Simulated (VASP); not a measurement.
# Dy3GaS2 (P-4m2) in VASP: relaxation of cell and atoms with PBE

Aim: the relaxation of cell and atoms of Dy3GaS2 with PBE.

All numbers are computed with VASP 6.6.1; they aren't measurements. Logs are shortened: lines on timing, memory, paths and dates and some standing lists are left out, and cuts for length are marked.

### 1 The cell of the first run

Symmetry: P-4m2, No. 115, tetragonal system. The conventional cell has a = 5.229 Å, b = 5.229 Å, c = 6.161 Å, α = 90.00°, β = 90.00°, γ = 90.00°. Dy (site symmetry 2mm) has 2 Ga at 2.80 Å and 4 S at 2.80 to 3.34 Å and 2 Dy at 3.34 Å within 3.7 Å. Dy (site symmetry -4m2) has 6 S at 3.08 to 3.70 Å and 4 Dy at 3.34 Å within 4.1 Å. Within 3.7 Å of Ga (site symmetry -4m2) lie 4 Dy at 2.80 Å and 6 S at 3.08 to 3.70 Å. S (site symmetry -4m2) has 2 Ga at 3.08 Å and 8 Dy at 3.34 to 3.70 Å within 4.1 Å. Within 3.7 Å of S (site symmetry -4m2) lie 6 Dy at 2.80 to 3.08 Å and 4 Ga at 3.70 Å.

The cell was generated, and may not be a known phase.

### 2 Relaxation of cell and atoms, PBE

INCAR reads:

```
  ALGO = Normal
  EDIFF = 1E-7
  EDIFFG = -0.08
  ENCUT = 500
  GGA = PE
  GGA_COMPAT = False
  IBRION = 2
  ISIF = 3
  ISMEAR = 0
  LASPH = True
  LCHARG = False
  LMAXMIX = 6
  LREAL = False
  LWAVE = False
  NELM = 200
  NELMIN = 4
  NSW = 36
  PREC = Accurate
  SIGMA = 0.2
```

KPOINTS reads:

```
k-points
0
Gamma
  3 3 3
```

POSCAR reads:

```
Dy3GaS2
1.0
    5.2293859600      0.0000000000      0.0000000000
    0.0000000000      5.2293859600      0.0000000000
    0.0000000000      0.0000000000      6.1610354500
Dy Ga S
3 1 2
Direct
    0.0000000000      0.5000000000      0.6631600600
    0.5000000000      0.0000000000      0.3368399400
    0.5000000000      0.5000000000      0.0000000000
    0.0000000000      0.0000000000      0.5000000000
    0.0000000000      0.0000000000      0.0000000000
    0.5000000000      0.5000000000      0.5000000000
```

Potentials or basis: VASP PAW PBE potentials, release 64 (Dy_3, Ga_d, S), 4f in core.

Run with:

```bash
$ cat potpaw_PBE.64/Dy_3/POTCAR potpaw_PBE.64/Ga_d/POTCAR potpaw_PBE.64/S/POTCAR > POTCAR
$ mpirun -np 1 vasp_std > vasp.out
```

OUTCAR:

```text
EDIFF = 1E-7
   EDIFFG = -0.08
   ENCUT = 500
   GGA = PE
   IBRION = 2
   ISIF = 3
   ISMEAR = 0
   LASPH = True
   LREAL = False
   NELM = 200
   NELMIN = 4
   NSW = 36
   PREC = Accurate

 ion  position               nearest neighbor table
   1  0.000  0.500  0.663-   4 2.80   6 2.80   4 2.80   6 2.80   3 3.34   3 3.34
   2  0.500  0.000  0.337-   4 2.80   6 2.80   6 2.80   4 2.80   3 3.34   3 3.34
   3  0.500  0.500  0.000-   6 3.08   6 3.08   1 3.34   2 3.34   2 3.34   1 3.34
   4  0.000  0.000  0.500-   1 2.80   2 2.80   1 2.80   2 2.80
   5  0.000  0.000  0.000-
   6  0.500  0.500  0.500-   1 2.80   2 2.80   2 2.80   1 2.80   3 3.08   3 3.08

  LATTYP: Found a simple tetragonal cell.
 ALAT       =     5.2293859600
 C/A-ratio  =     1.1781565746

  Lattice vectors:

 A1 = (   5.2293859600,   0.0000000000,   0.0000000000)
 A2 = (   0.0000000000,   5.2293859600,   0.0000000000)
 A3 = (   0.0000000000,   0.0000000000,   6.1610354500)

Analysis of symmetry for initial positions (statically):
=====================================================================
 Subroutine PRICEL returns:
 Original cell was already a primitive cell.

 Routine SETGRP: Setting up the symmetry group for a
 simple tetragonal supercell.

 Subroutine GETGRP returns: Found  8 space group operations
 (whereof  8 operations were pure point group operations)
 out of a pool of 16 trial point group operations.

The static configuration has the point symmetry D_2d.

Analysis of symmetry for dynamics (positions and initial velocities):
=====================================================================
 Subroutine PRICEL returns:
 Original cell was already a primitive cell.

 Routine SETGRP: Setting up the symmetry group for a
 simple tetragonal supercell.

 Subroutine GETGRP returns: Found  8 space group operations
 (whereof  8 operations were pure point group operations)
 out of a pool of 16 trial point group operations.

The dynamic configuration has the point symmetry D_2d.

 Subroutine INISYM returns: Found  8 space group operations
 (whereof  8 operations are pure point group operations),
 and found     1 'primitive' translations

----------------------------------------------------------------------------------------

                                     Primitive cell

  volume of cell :     168.4826

  direct lattice vectors                    reciprocal lattice vectors
     5.229385960  0.000000000  0.000000000     0.191227040  0.000000000  0.000000000
     0.000000000  5.229385960  0.000000000     0.000000000  0.191227040  0.000000000
[... 92 lines left out ...]
   IMIX   =      4    mixing-type and parameters
     AMIX     =   0.40;   BMIX     =  1.00
     AMIX_MAG =   1.60;   BMIX_MAG =  1.00
  volume/ion in A,a.u.               =      28.08       189.50
  Fermi-wavevector in a.u.,A,eV,Ry     =   1.106346  2.090691 16.653547  1.224001
  Thomas-Fermi vector in A             =   2.242845
   LORBIT       =      0    0 simple, 1 ext, 2 COOP (PROOUT), +10 PAW based schemes
   GGA     = PE    functional components
   LHFCALC =     F    Hartree Fock is set to
   AEXX    =    0.0000 exact exchange contribution
   IVDW    =     0    specifies the selected vdW correction
   LEPSILON=     F    determine dielectric tensor
   LRPA    =     F    only Hartree local field effects (RPA)
 conjugate gradient relaxation of ions
 non-spin polarized calculation
 Gauss-broadening in eV      SIGMA  =   0.20
  energy-cutoff  :      500.00
  volume of cell :      168.48
 maximum number of plane-waves:      4294
 NGX is ok and might be reduce to    40
   NGX = 19   NGY = 19   NGZ = 23

--------------------------------------- Ionic step        1  -------------------------------------------

 number of electron      51.9999993 magnetization

 Free energy of the ion-electron system (eV)
  ---------------------------------------------------
  ext. energy  EPLUGINS =         0.00000000
  ---------------------------------------------------
  free energy    TOTEN  =       -26.92760046 eV

  energy without entropy =      -26.81285106  energy(sigma->0) =      -26.87022576

------------------------ aborting loop because EDIFF is reached ----------------------------------------

  FORCE on cell =-STRESS in cart. coord.  units (eV):
  Direction    XX          YY          ZZ          XY          YZ          ZX
  --------------------------------------------------------------------------------------
  -------------------------------------------------------------------------------------
  Total       -0.8855873     -0.8855873     -5.8148831      0.0000000     -0.0000000     -0.0000000
  in kB       -8.4214502     -8.4214502    -55.2963509      0.0000000     -0.0000000     -0.0000000
  external PRESSURE =     -24.0464171 kB  Pullay stress =       0.0000000 kB
[... 101 lines left out ...]
  FREE ENERGIE OF THE ION-ELECTRON SYSTEM (eV)
  ---------------------------------------------------
  free  energy   TOTEN  =       -27.3063358533 eV

  energy  without entropy=      -27.1893051131  energy(sigma->0) =      -27.24782048

 E-fermi :   4.2146     XC(G=0):  -9.8505

 val. band max:        4.2102130868   @ k =   0.3333   0.0000   0.3333
 cond. band min:       4.2204399998   @ k =   0.3333   0.0000   0.0000
 fundamental gap:      0.0102269130
 Fermi energy:         4.2146106369

 k-point     1 :       0.0000    0.0000    0.0000
  band No.  band energies     occupation
      1     -19.9728      2.00000
      2     -19.9728      2.00000
      3     -19.9098      2.00000
      4     -19.3939      2.00000
      5     -19.3260      2.00000
      6     -19.2374      2.00000
[... 193 lines left out ...]
     30       5.6702      0.00000
     31       5.7449      0.00000

[... ionic steps 4 to 12 ...]

--------------------------------------- Ionic step       13  -------------------------------------------

 number of electron      52.0000012 magnetization

------------------------ aborting loop because EDIFF is reached ----------------------------------------
[... 75 lines left out ...]
--------------------------------------- Ionic step       15  -------------------------------------------

 number of electron      52.0000014 magnetization

 Free energy of the ion-electron system (eV)
  ---------------------------------------------------
  ext. energy  EPLUGINS =         0.00000000
  ---------------------------------------------------
  free energy    TOTEN  =       -27.63698836 eV

  energy without entropy =      -27.50196701  energy(sigma->0) =      -27.56947769

 E-fermi :   3.9443     XC(G=0):  -9.6587

 val. band max:        3.9363396405   @ k =   0.3333   0.0000   0.3333
 cond. band min:       3.9943638963   @ k =   0.3333   0.3333   0.0000
 fundamental gap:      0.0580242558
 Fermi energy:         3.9443458727

 k-point     1 :       0.0000    0.0000    0.0000
  band No.  band energies     occupation
      1     -20.4782      2.00000
      2     -20.4782      2.00000
      3     -20.4320      2.00000
      4     -19.6423      2.00000
      5     -19.6308      2.00000
      6     -19.5318      2.00000
[... 226 lines left out ...]
  FREE ENERGIE OF THE ION-ELECTRON SYSTEM (eV)
  ---------------------------------------------------
  free  energy   TOTEN  =       -27.6369883626 eV

  energy  without entropy=      -27.5019670098  energy(sigma->0) =      -27.56947769

 reached required accuracy - stopping structural energy minimisation
```

CONTCAR:

```text
Dy3GaS2
   1.00000000000000
     5.4284143774048266   -0.0000000000000000   -0.0000000000000000
     0.0000000000000000    5.4284143774048266   -0.0000000000000000
    -0.0000000000000000    0.0000000000000000    5.3818780460572047
  Dy              Ga              S
     3     1     2
Direct
     1.0000000000000000    0.5000000000000000    0.5795646323313400
     0.5000000000000000    1.0000000000000000    0.4204353676686599
     0.5000000000000000    0.5000000000000000    0.0000000000000000
     0.0000000000000000    0.0000000000000000    0.5000000000000000
     0.0000000000000000    0.0000000000000000    0.0000000000000000
     0.5000000000000000    0.5000000000000000    0.5000000000000000

  0.00000000E+00  0.00000000E+00  0.00000000E+00
  0.00000000E+00  0.00000000E+00  0.00000000E+00
  0.00000000E+00  0.00000000E+00  0.00000000E+00
  0.00000000E+00  0.00000000E+00  0.00000000E+00
  0.00000000E+00  0.00000000E+00  0.00000000E+00
  0.00000000E+00  0.00000000E+00  0.00000000E+00
```

Wall time 3.9 min (1 thread of AMD EPYC 9R45 (Zen 5), shared host); peak memory 0.26 GiB.

What came out:

```
Free energy                           : -27.6370 eV
Relaxed volume                        : 26.43 Å³/atom
Relaxed cell                          : a = 5.428 Å, b = 5.428 Å, c = 5.382 Å, α = 90.00°, β = 90.00°, γ = 90.00°
Space group after relaxing (to 0.1 Å) : P-4m2 (No. 115)
Energy gained by relaxing             : 118.2 meV/atom
Ionic steps                           : 15
Pressure after relaxing               : 0.2 GPa
Largest force after relaxing          : 0.015 eV/Å
Band gap on the k mesh                : zero (bands 26 and 27 overlap by 0.63 eV)
```

Forces on the atoms (eV/Å):
```
Dy   0.000  0.000  0.015
Dy   0.000  0.000 -0.015
Dy   0.000  0.000  0.000
Ga   0.000  0.000  0.000
S    0.000  0.000  0.000
S    0.000  0.000  0.000
```

Stress tensor (GPa, compression positive):
```
 0.35  0.00  0.00
 0.00  0.35  0.00
 0.00  0.00 -0.25
```

Step by step:
```csv
step,energy change (eV),largest force (eV/Å),pressure (GPa),volume (Å³)
1,0.0000,0.7387,-2.40,168.48
2,-0.2751,0.5077,-0.29,158.33
3,-0.3787,0.3350,2.20,150.04
4,-0.5495,0.3619,1.56,151.42
5,-0.5668,0.3797,1.48,151.94
6,-0.6053,0.3755,-0.38,157.56
7,-0.6056,0.3748,-0.52,158.05
8,-0.6263,0.3279,-0.39,157.76
9,-0.6539,0.1895,0.05,157.01
10,-0.6753,0.1588,0.11,157.03
11,-0.6977,0.0919,0.42,156.99
12,-0.6984,0.0988,0.37,157.00
13,-0.7071,0.0580,-0.36,159.75
14,-0.7071,0.0574,-0.39,159.80
15,-0.7094,0.0153,0.15,158.59
```

Final structure:
```xyz
6
Lattice="5.4284 0.0000 0.0000 0.0000 5.4284 0.0000 0.0000 0.0000 5.3819" Properties=species:S:1:pos:R:3 pbc="T T T"
Dy    5.4284    2.7142    3.1191
Dy    2.7142    5.4284    2.2627
Dy    2.7142    2.7142    0.0000
Ga    0.0000    0.0000    2.6909
S     0.0000    0.0000    0.0000
S     2.7142    2.7142    2.6909
```

Caveat: the k points lie up to 0.39 Å⁻¹ apart in the final cell, too coarse for converged energies and pressures of a metal; spin-orbit coupling is left out, which moves the levels of the heavy elements; the 4f electrons are frozen in the core, so they carry no moment and show no levels; the run has no spin polarisation.

The gap in the log of VASP goes by the Fermi energy; the results here count the filled bands.